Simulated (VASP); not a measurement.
Set up this calculation in VASP 6.6.1, as the native input.

| Property | Result |
| --- | --- |
| Task | single point |
| Functional | PBE |
| Potentials or basis | VASP PAW PBE potentials, release 64 (Zr_sv, Hf_pv, Se) |
| Cutoff | 500 eV |
| k mesh | 12 × 12 × 2 |
| Occupations | gaussian, width 0.01 eV |
| Spin | no spin polarisation |
| Dipole correction | no |
| Further INCAR settings | ALGO = Normal; EDIFF = 1e-06; NBANDS = 44 |

The structure of Hf2ZrSe6 lies in POSCAR:

```
Hf2ZrSe6
1.0
    3.7812675650      0.0000000000      0.0000000000
   -1.8906337825      3.2746737698      0.0000000000
    0.0000000000      0.0000000000     20.9912081318
Zr Hf Se
1 2 6
Direct
    0.0000000000      0.0000000000      0.0000000000
    0.0000000000      0.0000000000      0.3321111447
    0.0000000000      0.0000000000      0.6678888553
    0.6666666667      0.3333333333      0.2572112380
    0.6666666667      0.3333333333      0.5929880287
    0.6666666667      0.3333333333      0.9242141165
    0.3333333333      0.6666666667      0.0757858835
    0.3333333333      0.6666666667      0.4070119713
    0.3333333333      0.6666666667      0.7427887620
```

The input as run:

INCAR

```
SYSTEM = Hf2ZrSe6
PREC     = Accurate       ! precision mode
ENCUT    = 500            ! plane-wave cutoff, eV
EDIFF    = 1E-6           ! SCF threshold, eV
ISMEAR   = 0              ! smearing method
SIGMA    = 0.01           ! smearing width, eV
LREAL    = .FALSE.        ! projectors in reciprocal space
LASPH    = .TRUE.         ! aspherical terms in the spheres
NELM     = 120            ! most SCF steps
ALGO     = Normal         ! electronic algorithm
ISIF     = 2              ! what is computed and relaxed
LWAVE    = .FALSE.        ! write WAVECAR
LCHARG   = .FALSE.        ! write CHGCAR
GGA      = PE             ! functional
NBANDS   = 44             ! bands
GGA_COMPAT= .FALSE.
```

KPOINTS

```
Automatic mesh
0
G
  12 12 2
  0 0 0
```

Potentials or basis: VASP PAW PBE potentials, release 64 (Zr_sv, Hf_pv, Se).

Command:

```console
$ cat potpaw_PBE.64/Zr_sv/POTCAR potpaw_PBE.64/Hf_pv/POTCAR potpaw_PBE.64/Se/POTCAR > POTCAR
$ mpirun -np 1 vasp_std > vasp.out
```

Results of the run:

```yaml
Pressure: -0.2 GPa
Largest_force: 0.045 eV/Å
Band_gap_on_the_k_mesh: 0.43 eV (least direct gap 1.11 eV)
```

Caveat: semilocal functionals underestimate gaps, and a narrow one can read as zero; spin-orbit coupling is left out, which moves the levels of the heavy elements; this functional lacks dispersion, which binds layers or chains, so the pressure and a relaxed spacing across them are unreliable.

It took 7.5 min on 1 thread of Oxide Virtual Turin-like Processor, with other jobs on the host, peak memory 0.55 GiB.
